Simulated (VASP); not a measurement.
# Mo in VASP: single point with PBE

Aim: the single point of Mo with PBE.

All numbers are computed with VASP 6.6.1; they aren't measurements. Logs are shortened: lines on timing, memory, paths and dates and some standing lists are left out, and cuts for length are marked.

**1. The cell of the first run**

The cell holds a slab with vacuum, 3 atoms: a = 3.289 Å, b = 3.289 Å, c = 21.904 Å, α = 90.00°, β = 90.00°, γ = 90.00°.

**2. Single point, PBE**

Contents of INCAR:

```
ALGO = Normal
DIPOL = 0.5 0.5 0.640
EDIFF = 1E-6
ENCUT = 400
GGA = PE
GGA_COMPAT = F
IDIPOL = 3
ISIF = 2
ISMEAR = 1
LASPH = T
LCHARG = F
LDIPOL = T
LREAL = F
LWAVE = F
NBANDS = 28
NELM = 120
NELMDL = -8
PREC = Accurate
SIGMA = 0.1
```

Contents of KPOINTS:

```
k-points
0
Gamma
  10 10 1
```

Contents of POSCAR:

```
Mo
1.0
    3.2891603058      0.0000000000      0.0000000000
    0.0000000000      3.2891603058      0.0000000000
    0.0000000000      0.0000000000     21.9038387044
Mo
3
Direct
    0.5000000000      0.5000000000      0.5776328674
    0.0000000000      0.0000000000      0.6411296482
    0.5000000000      0.5000000000      0.7012465249
```

Potentials or basis: VASP PAW PBE potentials, release 64 (Mo_sv).

The run is started by

```bash
$ cat potpaw_PBE.64/Mo_sv/POTCAR > POTCAR
$ mpirun -np 1 vasp_std > vasp.out
```

OUTCAR:

```text
EDIFF = 1E-6
   ENCUT = 400
   GGA = PE
   ISIF = 2
   ISMEAR = 1
   LASPH = T
   LREAL = F
   NELM = 120
   NELMDL = -8
   PREC = Accurate

 ion  position               nearest neighbor table
   1  0.500  0.500  0.578-   3 2.71   2 2.71   2 2.71   2 2.71   2 2.71
   2  0.000  0.000  0.641-   3 2.67   3 2.67   3 2.67   3 2.67   1 2.71   1 2.71   1 2.71   1 2.71

   3  0.500  0.500  0.701-   2 2.67   2 2.67   2 2.67   2 2.67   1 2.71

  LATTYP: Found a simple tetragonal cell.
 ALAT       =     3.2891603058
 C/A-ratio  =     6.6594013876

  Lattice vectors:

 A1 = (   3.2891603058,   0.0000000000,   0.0000000000)
 A2 = (   0.0000000000,   3.2891603058,   0.0000000000)
 A3 = (   0.0000000000,   0.0000000000,  21.9038387044)

Analysis of symmetry for initial positions (statically):
=====================================================================
 Subroutine PRICEL returns:
 Original cell was already a primitive cell.

 Routine SETGRP: Setting up the symmetry group for a
 simple tetragonal supercell.

 Subroutine GETGRP returns: Found  8 space group operations
 (whereof  8 operations were pure point group operations)
 out of a pool of 16 trial point group operations.

The static configuration has the point symmetry C_4v.

Analysis of symmetry for dynamics (positions and initial velocities):
=====================================================================
 Subroutine PRICEL returns:
 Original cell was already a primitive cell.

 Routine SETGRP: Setting up the symmetry group for a
 simple tetragonal supercell.

 Subroutine GETGRP returns: Found  8 space group operations
 (whereof  8 operations were pure point group operations)
 out of a pool of 16 trial point group operations.

The dynamic configuration has the point symmetry C_4v.

 Subroutine INISYM returns: Found  8 space group operations
 (whereof  8 operations are pure point group operations),
 and found     1 'primitive' translations

----------------------------------------------------------------------------------------

                                     Primitive cell

  volume of cell :     236.9683

  direct lattice vectors                    reciprocal lattice vectors
     3.289160306  0.000000000  0.000000000     0.304028964  0.000000000  0.000000000
     0.000000000  3.289160306  0.000000000     0.000000000  0.304028964  0.000000000
[... 88 lines left out ...]
   NFREE  =      0    steps in history (QN), initial steepest desc. (CG)
   ISIF   =      2    stress and relaxation
   ISYM   =      2    0-nonsym 1-usesym 2-fastsym
   POTIM  = 0.5000    time-step for ionic-motion
   TEBEG  =    0.0;   TEEND  =   0.0 temperature during run
   PSTRESS=    0.0 pullay stress
   NELECT =      42.0000    total number of electrons
   NUPDOWN=      -1.0000    fix difference up-down
   EMIN   =  10.00;   EMAX   =-10.00  energy-range for DOS
   EFERMI =   0.00;   METHOD = LEGACY
   ISMEAR =     1;   SIGMA  =   0.10  broadening in eV -4-tet -1-fermi 0-gaus
   EFERMI_NEDOS =   21; number of points for ismear=-14 and -15
   IALGO  =     38    algorithm
   IMIX   =      4    mixing-type and parameters
     AMIX     =   0.40;   BMIX     =  1.00
     AMIX_MAG =   1.60;   BMIX_MAG =  1.00
  volume/ion in A,a.u.               =      78.99       533.05
  Fermi-wavevector in a.u.,A,eV,Ry     =   0.919591  1.737774 11.505722  0.845647
  Thomas-Fermi vector in A             =   2.044801
   LORBIT       =      0    0 simple, 1 ext, 2 COOP (PROOUT), +10 PAW based schemes
   GGA     = PE    functional components
   LHFCALC =     F    Hartree Fock is set to
   AEXX    =    0.0000 exact exchange contribution
   IVDW    =     0    specifies the selected vdW correction
   LEPSILON=     F    determine dielectric tensor
   LRPA    =     F    only Hartree local field effects (RPA)
 non-spin polarized calculation
 Methfessel and Paxton  Order N= 1 SIGMA  =   0.10
  energy-cutoff  :      400.00
  volume of cell :      236.97
 maximum number of plane-waves:      4363
 NGX is ok and might be reduce to    24

 dipolmoment           0.000000      0.000000     -0.000277 electrons x Angstroem

 number of electron      41.9999994 magnetization

 dipolmoment           0.000000      0.000000      0.000215 electrons x Angstroem

 Free energy of the ion-electron system (eV)
  ---------------------------------------------------
  ext. energy  EPLUGINS =         0.00000000
  ---------------------------------------------------
  free energy    TOTEN  =       -28.21502480 eV

  energy without entropy =      -28.21210235  energy(sigma->0) =      -28.21405065

 E-fermi :  -0.3016     XC(G=0):  -3.6871

 val. band max:       -0.3050063280   @ k =   0.4000   0.2000   0.0000
 cond. band min:      -0.2874922197   @ k =   0.4000   0.2000   0.0000
 fundamental gap:      0.0175141083
 Fermi energy:        -0.3016174420

 k-point     1 :       0.0000    0.0000    0.0000
  band No.  band energies     occupation
      1     -61.5002      2.00000
      2     -61.2270      2.00000
      3     -61.1224      2.00000
      4     -35.8121      2.00000
      5     -35.7676      2.00000
      6     -35.7676      2.00000
[... 640 lines left out ...]
     27       1.9368      0.00000
     28       2.4579      0.00000

------------------------ aborting loop because EDIFF is reached ----------------------------------------

 vacuum level on the upper side and lower side of the slab       (xc-potential included)        -0.008        -0.011

  FORCE on cell =-STRESS in cart. coord.  units (eV):
  Direction    XX          YY          ZZ          XY          YZ          ZX
  --------------------------------------------------------------------------------------
  -------------------------------------------------------------------------------------
  Total       -5.3970397     -5.3970397     -3.0201761      0.0000000      0.0000000      0.0000000
  in kB      -36.4901698    -36.4901698    -20.4198496      0.0000000      0.0000000      0.0000000
  external PRESSURE =     -31.1333964 kB  Pullay stress =       0.0000000 kB

 VOLUME and BASIS-vectors are now :
 -----------------------------------------------------------------------------
  energy-cutoff  :      400.00
  volume of cell :      236.97
      direct lattice vectors                 reciprocal lattice vectors
     3.289160306  0.000000000  0.000000000     0.304028964  0.000000000  0.000000000
     0.000000000  3.289160306  0.000000000     0.000000000  0.304028964  0.000000000
     0.000000000  0.000000000 21.903838704     0.000000000  0.000000000  0.045654098

 POSITION                                       TOTAL-FORCE (eV/Angst)
 -----------------------------------------------------------------------------------
      1.64458      1.64458     12.65238         0.000000     -0.000000      1.240988
      0.00000      0.00000     14.04320         0.000000      0.000000     -0.495067
      1.64458      1.64458     15.35999         0.000000      0.000000     -0.745920
 -----------------------------------------------------------------------------------
    total drift:                                0.000000     -0.000000      0.000229

  FREE ENERGIE OF THE ION-ELECTRON SYSTEM (eV)
  ---------------------------------------------------
  free  energy   TOTEN  =       -28.2150247970 eV

  energy  without entropy=      -28.2121023474  energy(sigma->0) =      -28.21405065

 vacuum level on the upper side and lower side of the slab         3.257         3.254
```

stdout:

```text
POSCAR found type information on POSCAR Mo
 POSCAR found :  1 types and       3 ions
 scaLAPACK will be used
 LDA part: xc-table for (Slater+PW92), standard interpolation
 POSCAR, INCAR and KPOINTS ok, starting setup
 FFT: planning ... GRIDC
 FFT: planning ... GRID_SOFT
 FFT: planning ... GRID
 WAVECAR not read
 entering main loop
```

Wall time 90 s (1 thread of Intel Xeon 8481C, shared host); peak memory 0.29 GiB.

Results:

- Free energy: -28.2150 eV
- Largest force: 1.241 eV/Å
- Band gap on the k mesh: zero (bands 21 and 22 overlap by 1.27 eV)

Forces on the atoms (eV/Å):
```
Mo   0.000  0.000  1.241
Mo   0.000  0.000 -0.495
Mo   0.000  0.000 -0.746
```
